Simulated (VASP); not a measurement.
Here is a VASP 6.6.1 calculation.

The input INCAR:

```
SYSTEM = GdSi3
  PREC = Accurate
  ENCUT = 520
  EDIFF = 1E-6
  ISMEAR = 0
  SIGMA = 0.05
  LREAL = .FALSE.
  LASPH = .TRUE.
  NELM = 150
  ALGO = Normal
  ISIF = 2
  LWAVE = .FALSE.
  LCHARG = .FALSE.
  ISPIN = 2
  MAGMOM = 7.76 -7.76 0 -0.03 0 0 0.03 0
  LORBIT = 11
  LMAXMIX = 6
  LDAU = .TRUE.
  LDAUTYPE = 2
  LDAUL = 3 -1
  LDAUU = 6 0
  LDAUJ = 0 0
  LDAUPRINT = 1
  GGA = PE
  NBANDS = 44
  KPAR = 2
```

KPOINTS

```
Automatic mesh
0
G
  8 8 4
  0 0 0
```

POSCAR

```
GdSi3
1.0
    4.2228284178      0.0000000000      0.0000000000
    0.0000000000      4.2228284178      0.0000000000
    0.0000000000      0.0000000000      8.4213269655
Gd Si
2 6
Direct
    0.0000000000      0.0000000000      0.0000000000
    0.0000000000      0.0000000000      0.5000000000
    0.0000000000      0.5000000000      0.2499998424
    0.5000000000      0.5000000000      0.0000000000
    0.5000000000      0.0000000000      0.2499998424
    0.0000000000      0.5000000000      0.7500001576
    0.5000000000      0.5000000000      0.5000000000
    0.5000000000      0.0000000000      0.7500001576
```

Potentials or basis: VASP PAW PBE potentials, release 64 (Gd, Si).

Run with:

```bash
$ cat potpaw_PBE.64/Gd/POTCAR potpaw_PBE.64/Si/POTCAR > POTCAR
$ mpirun -np 2 vasp_std > vasp.out
```

Task: What does it give for the pressure?

Result: -2.8 GPa.

Task: Predict the net moment.

Result: 0.00 μB per cell.

Eigenvalues of the final occupation matrices:
| site | spin | trace | eigenvalues |
| --- | --- | --- | --- |
| site 1 f | 1 | 6.93 | 0.99 0.99 0.99 0.99 0.99 0.99 0.99 |
| site 1 f | 2 | 0.04 | 0.00 0.00 0.00 0.01 0.01 0.01 0.01 |
| site 2 f | 1 | 0.04 | 0.00 0.00 0.00 0.01 0.01 0.01 0.01 |
| site 2 f | 2 | 6.93 | 0.99 0.99 0.99 0.99 0.99 0.99 0.99 |

Caveat: the antiferromagnetic order is the one typed at the start, and another may lie lower; spin-orbit coupling is left out, which moves the levels of the heavy elements. The state reached can hang on the start; a lower one may exist.

Run time: the PBE+U single point behind this (8 atoms in its input) took 3.5 min on 2 MPI ranks of Intel Xeon 6975P-C (Granite Rapids). The host was shared with other jobs, which can slow a run.
